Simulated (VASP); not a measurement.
A run of VASP 6.6.1 is set up as follows.

INCAR

```
ALGO = Normal ; EDIFF = 1E-6
ENCUT = 520 ; GGA = PE
ISIF = 2 ; ISMEAR = -1
LASPH = True ; LCHARG = False
LREAL = False ; LWAVE = False
NBANDS = 15 ; NELM = 60
PREC = Accurate ; SIGMA = 0.05
```

The input KPOINTS:

```
k-points
0
Gamma
  12 12 12
```

Contents of POSCAR:

```
TiSi
1.0
    0.0000000000      2.8954153913      2.8954153913
    2.8954153913      0.0000000000      2.8954153913
    2.8954153913      2.8954153913      0.0000000000
Ti Si
1 1
Direct
    0.0000000000      0.0000000000      0.0000000000
    0.2500000000      0.2500000000      0.2500000000
```

Potentials or basis: VASP PAW PBE potentials, release 64 (Ti_sv, Si).

Command:

```console
$ cat potpaw_PBE.64/Ti_sv/POTCAR potpaw_PBE.64/Si/POTCAR > POTCAR
$ mpirun -np 1 vasp_std > vasp.out
```

(1) Estimate the pressure.

(2) Predict the band gap on the k mesh.

Results:

(1) 0.1 GPa.

(2) 0.16 eV, direct.

Run time: the PBE single point behind this (2 atoms in its input) took 87 s of wall time on one MPI rank of Intel Xeon 8259CL. The host was shared with other jobs, which can slow a run.
